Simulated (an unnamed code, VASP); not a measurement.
# One calculation of Y, two programs

```
Y
1.0
     6.26148    0.00000    0.00000
    -3.13074    5.42260    0.00000
     0.00000    0.00000   28.39955
Y
12
Direct
  0.33331 0.33333 0.24589
  0.66669 0.00002 0.24589
  0.00000 0.66665 0.24589
  0.33333 0.00000 0.34166
  0.66667 0.66667 0.34165
  0.00000 0.33333 0.34165
  0.33331 0.33334 0.44057
  0.66669 0.00002 0.44057
  0.00000 0.66665 0.44057
  0.33333 0.00000 0.53630
  0.66667 0.66667 0.53639
  0.00000 0.33333 0.53634
```

Alike in both runs: functional PBEsol; dispersion D4; k mesh 6 × 6 × 1; occupations methfessel-paxton of order 1, width 0.1 eV; no spin polarisation.

The unnamed code relaxed the structure, and its values are those at the end. VASP's run is a single point on that final structure, the one shown.

|  | VASP | unnamed code |
| --- | --- | --- |
| version | VASP 6.6.1 | unnamed code |
| potentials or method | VASP PAW PBE potentials, release 64 (Y_sv) | scalar-relativistic, plane waves, PAW |
| plane-wave cutoff (eV) | 400 | 420 |
| valence electrons in the cell | 132 | 132 |

```csv
,VASP,unnamed code,unnamed code less VASP
gap on the k mesh at the Fermi level (eV),none,none,-
rms of the force components (eV/Å),0.004,0.001,-0.0037
```

VASP's potentials were made for PBE, not for PBEsol, and the unnamed code warns of the same on its side. A gap of «none» marks a metal or a gap that the smearing closes.

How long it took:

- unnamed code: 9.7 s of wall time on 1 NVIDIA H100 GPU, with 2 threads of an AMD EPYC 7R13 (Zen 3).

Each time is that of a single run on a host shared with other jobs, which can slow it. The unnamed code's time covers its whole relaxation, of 5 steps. The unnamed code was a development build. These times show the scale of the cost.
